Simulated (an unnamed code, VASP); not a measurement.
**One calculation of SiO2, two programs**

```
CELL_PARAMETERS angstrom
2.30359 -2.46578 0.00000
2.30359 2.46578 0.00000
0.00000 0.00000 4.39466
ATOMIC_POSITIONS crystal
Si 0.32741 0.67259 0.21129
Si 0.67259 0.32741 0.71129
O 0.15048 0.37346 0.89441
O 0.84952 0.62654 0.39441
O 0.37346 0.15048 0.39441
O 0.62654 0.84952 0.89441
```

Alike in both runs: functional PBE; k mesh 8 × 8 × 6; occupations gaussian, width 0.02 eV; no spin polarisation.

The unnamed code relaxed the structure, and its values are those at the end. VASP's run is a single point on that final structure, the one shown.

|  | VASP | unnamed code |
| --- | --- | --- |
| version | VASP 6.6.1 | unnamed code |
| potentials or method | VASP PAW PBE potentials, release 64 (Si, O), cutoff 520 eV | scalar-relativistic, plane waves, PAW |
| valence electrons in the cell | 32 | 32 |

The unnamed code gave:

- gap on the k mesh at the Fermi level (eV): 1.77
- least direct gap on the mesh (eV): 2.51
- pressure (GPa): 0.0
- rms of the force components (eV/Å): 0.001

Q: What did VASP give for the same quantities?

A: gap on the k mesh at the Fermi level (eV): 1.75; least direct gap on the mesh (eV): 2.49; pressure (GPa): 0.2; rms of the force components (eV/Å): 0.009.

Run times:

|  | unnamed code | VASP |
| --- | --- | --- |
| wall time | 36 s | not given |
| run on | 1 thread | 1 core |
| processor | AMD EPYC 7R43 (Zen 3) | Intel Xeon Platinum 8375C (Ice Lake) |
| launch command | `dft run input.yaml --threads 1 --pin off --max-ram 2560MiB --backend cpu --events-out ev --progress --plain --runs-dir out` | `mpirun -np 1 vasp_std > vasp.out` |

Each run was timed once on a shared host, so it is rough. The unnamed code's time covers its whole relaxation, of 4 steps. The unnamed code was a development build. These times show the scale of the cost.
